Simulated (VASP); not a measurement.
# CoSi3 (Pm-3m) in VASP: further runs, part 2 of 2

VASP 6.6.1.

## Step 4: Single point, PBE, collinear spin, ferromagnetic start

This run uses another cell than the first one, of 12.51 Å³/atom.

INCAR reads:

```
PREC = Accurate ; ENCUT = 600
EDIFF = 1E-6 ; ISMEAR = 0
SIGMA = 0.2 ; LREAL = F
LASPH = T ; NELM = 200
ALGO = Normal ; ISIF = 2
LWAVE = F ; LCHARG = T
ISPIN = 2 ; MAGMOM = 3 0 0 0
LORBIT = 11 ; LMAXMIX = 4
GGA = PE ; LELF = T
LVHAR = T ; NBANDS = 22
GGA_COMPAT = F
```

KPOINTS reads:

```
Automatic mesh
0
Gamma
  5 5 5
```

POSCAR reads:

```
CoSi3
1.0
    3.6851134783      0.0000000000      0.0000000000
    0.0000000000      3.6851134783      0.0000000000
    0.0000000000      0.0000000000      3.6851134783
Co Si
1 3
Direct
    0.0000000000      0.0000000000      0.0000000000
    0.0000000000      0.5000000000      0.5000000000
    0.5000000000      0.0000000000      0.5000000000
    0.5000000000      0.5000000000      0.0000000000
```

Potentials or basis: VASP PAW PBE potentials, release 64 (Co, Si).

On the command line:

```
cat potpaw_PBE.64/Co/POTCAR potpaw_PBE.64/Si/POTCAR > POTCAR
mpirun -np 1 vasp_std > vasp.out
```

OUTCAR:

```text
PREC = Accurate
   ENCUT = 600
   EDIFF = 1E-6
   ISMEAR = 0
   LREAL = F
   LASPH = T
   NELM = 200
   ISIF = 2
   ISPIN = 2
   LORBIT = 11
   GGA = PE

 ion  position               nearest neighbor table
   1  0.000  0.000  0.000-   2 2.61   3 2.61   4 2.61   2 2.61   3 2.61   2 2.61   4 2.61   2 2.61
                             3 2.61   4 2.61   3 2.61   4 2.61
   2  0.000  0.500  0.500-   1 2.61   3 2.61   4 2.61   1 2.61   4 2.61   1 2.61   3 2.61   1 2.61
                             3 2.61   4 2.61   4 2.61   3 2.61
   3  0.500  0.000  0.500-   1 2.61   2 2.61   4 2.61   1 2.61   4 2.61   2 2.61   4 2.61   4 2.61
                             1 2.61   2 2.61   1 2.61   2 2.61
   4  0.500  0.500  0.000-   1 2.61   2 2.61   3 2.61   2 2.61   3 2.61   1 2.61   3 2.61   3 2.61
                             1 2.61   2 2.61   2 2.61   1 2.61

  LATTYP: Found a simple cubic cell.
 ALAT       =     3.6851134783

  Lattice vectors:

 A1 = (   3.6851134783,   0.0000000000,   0.0000000000)
 A2 = (   0.0000000000,   3.6851134783,   0.0000000000)
 A3 = (   0.0000000000,   0.0000000000,   3.6851134783)

Analysis of symmetry for initial positions (statically):
=====================================================================
 Subroutine PRICEL returns:
 Original cell was already a primitive cell.

 Routine SETGRP: Setting up the symmetry group for a
 simple cubic supercell.

 Subroutine GETGRP returns: Found 48 space group operations
 (whereof 48 operations were pure point group operations)
 out of a pool of 48 trial point group operations.

The static configuration has the point symmetry O_h .

Analysis of symmetry for dynamics (positions and initial velocities):
=====================================================================
 Subroutine PRICEL returns:
 Original cell was already a primitive cell.

 Routine SETGRP: Setting up the symmetry group for a
 simple cubic supercell.

 Subroutine GETGRP returns: Found 48 space group operations
 (whereof 48 operations were pure point group operations)
 out of a pool of 48 trial point group operations.

The dynamic configuration has the point symmetry O_h .

Analysis of structural, dynamic, and magnetic symmetry:
=====================================================================
 Subroutine PRICEL returns:
 Original cell was already a primitive cell.

 Routine SETGRP: Setting up the symmetry group for a
 simple cubic supercell.

 Subroutine GETGRP returns: Found 48 space group operations
 (whereof 48 operations were pure point group operations)
 out of a pool of 48 trial point group operations.

The overall configuration has the point symmetry O_h .

 Subroutine INISYM returns: Found 48 space group operations
 (whereof 48 operations are pure point group operations),
 and found     1 'primitive' translations

----------------------------------------------------------------------------------------

                                     Primitive cell

  volume of cell :      50.0441

  direct lattice vectors                    reciprocal lattice vectors
     3.685113478  0.000000000  0.000000000     0.271362064  0.000000000  0.000000000
     0.000000000  3.685113478  0.000000000     0.000000000  0.271362064  0.000000000
     0.000000000  0.000000000  3.685113478     0.000000000  0.000000000  0.271362064

  length of vectors
[... 66 lines left out ...]
   LNONCOLLINEAR =      F non collinear calculations
   LSORBIT =      F    spin-orbit coupling
   LASPH  =      T    aspherical Exc in radial PAW
   ENCUT  =  600.0 eV  44.10 Ry    6.64 a.u.   7.36  7.36  7.36*2*pi/ulx,y,z
   NELM   =    200;   NELMIN=  2; NELMDL= -5     # of ELM steps
   EDIFF  = 0.1E-05   stopping-criterion for ELM
   LREAL  =      F    real-space projection
[... 7 lines left out ...]
   TEBEG  =    0.0;   TEEND  =   0.0 temperature during run
   PSTRESS=    0.0 pullay stress
   NELECT =      21.0000    total number of electrons
   NUPDOWN=      -1.0000    fix difference up-down
   EMIN   =  10.00;   EMAX   =-10.00  energy-range for DOS
   EFERMI =   0.00;   METHOD = LEGACY
   ISMEAR =     0;   SIGMA  =   0.20  broadening in eV -4-tet -1-fermi 0-gaus
   EFERMI_NEDOS =   21; number of points for ismear=-14 and -15
   IALGO  =     38    algorithm
   IMIX   =      4    mixing-type and parameters
     AMIX     =   0.40;   BMIX     =  1.00
     AMIX_MAG =   1.60;   BMIX_MAG =  1.00
  volume/ion in A,a.u.               =      12.51        84.43
  Fermi-wavevector in a.u.,A,eV,Ry     =   1.225642  2.316128 20.438658  1.502199
  Thomas-Fermi vector in A             =   2.360673
   LORBIT       =     11    0 simple, 1 ext, 2 COOP (PROOUT), +10 PAW based schemes
   GGA     = PE    functional components
   LHFCALC =     F    Hartree Fock is set to
   AEXX    =    0.0000 exact exchange contribution
   IVDW    =     0    specifies the selected vdW correction
   LEPSILON=     F    determine dielectric tensor
   LRPA    =     F    only Hartree local field effects (RPA)
 spin polarized calculation
 Gauss-broadening in eV      SIGMA  =   0.20
  energy-cutoff  :      600.00
  volume of cell :       50.04
 maximum number of plane-waves:      1743
 NGX is ok and might be reduce to    30

 number of electron      21.0000002 magnetization      -0.0017568

 number of electron      21.0000002 magnetization       0.0011374

 Free energy of the ion-electron system (eV)
  ---------------------------------------------------
  ext. energy  EPLUGINS =         0.00000000
  ---------------------------------------------------
  free energy    TOTEN  =       -22.27123991 eV

  energy without entropy =      -22.21343594  energy(sigma->0) =      -22.24233793

 E-fermi :  11.2783     XC(G=0): -11.9881

 val. band max:       11.2658428905   @ k =   0.2000   0.0000   0.0000
 cond. band min:      11.3026689685   @ k =   0.2000   0.0000   0.0000
 fundamental gap:      0.0368260779
 Fermi energy:        11.2782676658

 spin component 1

 k-point     1 :       0.0000    0.0000    0.0000
  band No.  band energies     occupation
      1      -3.2415      1.00000
      2       6.2617      1.00000
      3       6.2617      1.00000
      4       6.6059      1.00000
      5       6.6059      1.00000
      6       6.6059      1.00000
[... 239 lines left out ...]
     21      22.7183      0.00000
     22      25.3512      0.00000
 Fermi energy:        11.2782676658

 spin component 2

 k-point     1 :       0.0000    0.0000    0.0000
  band No.  band energies     occupation
      1      -3.2415      1.00000
      2       6.2620      1.00000
      3       6.2620      1.00000
      4       6.6059      1.00000
      5       6.6059      1.00000
      6       6.6059      1.00000
[... 239 lines left out ...]
     21      22.7183      0.00000
     22      25.3536      0.00000

------------------------ aborting loop because EDIFF is reached ----------------------------------------

  FORCE on cell =-STRESS in cart. coord.  units (eV):
  Direction    XX          YY          ZZ          XY          YZ          ZX
  --------------------------------------------------------------------------------------
  -------------------------------------------------------------------------------------
  Total        0.0830822      0.0830822      0.0830822     -0.0000000     -0.0000000      0.0000000
  in kB        2.6599049      2.6599049      2.6599049     -0.0000000     -0.0000000      0.0000000
  external PRESSURE =       2.6599049 kB  Pullay stress =       0.0000000 kB

 VOLUME and BASIS-vectors are now :
 -----------------------------------------------------------------------------
  energy-cutoff  :      600.00
  volume of cell :       50.04
      direct lattice vectors                 reciprocal lattice vectors
     3.685113478  0.000000000  0.000000000     0.271362064  0.000000000  0.000000000
     0.000000000  3.685113478  0.000000000     0.000000000  0.271362064  0.000000000
     0.000000000  0.000000000  3.685113478     0.000000000  0.000000000  0.271362064

 POSITION                                       TOTAL-FORCE (eV/Angst)
 -----------------------------------------------------------------------------------
      0.00000      0.00000      0.00000         0.000000      0.000000      0.000000
      0.00000      1.84256      1.84256         0.000000      0.000000      0.000000
      1.84256      0.00000      1.84256         0.000000      0.000000      0.000000
      1.84256      1.84256      0.00000         0.000000      0.000000      0.000000
 -----------------------------------------------------------------------------------
    total drift:                                0.000000     -0.000000      0.000000

  FREE ENERGIE OF THE ION-ELECTRON SYSTEM (eV)
  ---------------------------------------------------
  free  energy   TOTEN  =       -22.2712399108 eV

  energy  without entropy=      -22.2134359394  energy(sigma->0) =      -22.24233793

 total charge

# of ion       s       p       d       tot
------------------------------------------
    1        0.424   0.420   7.485   8.329
    2        0.789   0.776   0.000   1.565
    3        0.789   0.776   0.000   1.565
    4        0.789   0.776   0.000   1.565
--------------------------------------------------
tot          2.790   2.749   7.485  13.023

 magnetization (x)

# of ion       s       p       d       tot
------------------------------------------
    1        0.000   0.000   0.001   0.001
    2        0.000  -0.000   0.000   0.000
    3        0.000  -0.000   0.000   0.000
    4        0.000  -0.000   0.000   0.000
--------------------------------------------------
tot          0.000  -0.000   0.001   0.001
```

OSZICAR:

```text
N       E                     dE             d eps       ncg     rms          rms(c)
DAV:   1     0.869624189951E+02    0.86962E+02   -0.92506E+03   880   0.102E+03
DAV:   2    -0.181133952920E+02   -0.10508E+03   -0.96742E+02   946   0.212E+02
DAV:   3    -0.243233873047E+02   -0.62100E+01   -0.60579E+01  1126   0.513E+01
DAV:   4    -0.244424352650E+02   -0.11905E+00   -0.11875E+00  1054   0.654E+00
DAV:   5    -0.244460884372E+02   -0.36532E-02   -0.36527E-02  1092   0.119E+00    0.184E+01
DAV:   6    -0.419802049051E+02   -0.17534E+02   -0.94625E+01  1030   0.140E+02    0.470E+01
DAV:   7    -0.236570034873E+02    0.18323E+02   -0.20997E+01  1044   0.979E+01    0.128E+01
DAV:   8    -0.222208561404E+02    0.14361E+01   -0.60947E+00  1178   0.340E+01    0.352E+00
DAV:   9    -0.222628798434E+02   -0.42024E-01   -0.82053E-01  1126   0.820E+00    0.217E+00
DAV:  10    -0.222662054116E+02   -0.33256E-02   -0.83307E-02  1162   0.352E+00    0.952E-01
DAV:  11    -0.222662471601E+02   -0.41748E-04   -0.67012E-03  1344   0.631E-01    0.644E-01
DAV:  12    -0.222686966310E+02   -0.24495E-02   -0.54699E-03  1132   0.812E-01    0.401E-01
DAV:  13    -0.222704528706E+02   -0.17562E-02   -0.77050E-03  1208   0.910E-01    0.137E-01
DAV:  14    -0.222708342634E+02   -0.38139E-03   -0.10901E-03  1366   0.255E-01    0.119E-01
DAV:  15    -0.222711972397E+02   -0.36298E-03   -0.19786E-03  1046   0.521E-01    0.432E-02
DAV:  16    -0.222712406078E+02   -0.43368E-04   -0.58325E-04  1372   0.233E-01    0.209E-02
DAV:  17    -0.222712398138E+02    0.79400E-06   -0.26296E-05  1154   0.381E-02    0.984E-03
DAV:  18    -0.222712399108E+02   -0.96948E-07   -0.19890E-06   630   0.130E-02
   1 F= -.22271240E+02 E0= -.22242338E+02  d E =-.578040E-01  mag=     0.0017
```

It took 40 s on 1 thread of Intel Xeon 8481C, shared host; peak memory 0.19 GiB.

Results:

```yaml
Free_energy: -22.2712 eV
Pressure: 0.3 GPa
Net_moment: 0.00 μB per cell
Valence_electrons_inside_the_program's_atomic_spheres: Co 8.33; Si 1.56
```

Caveat: the moments typed at the start vanished in this run.
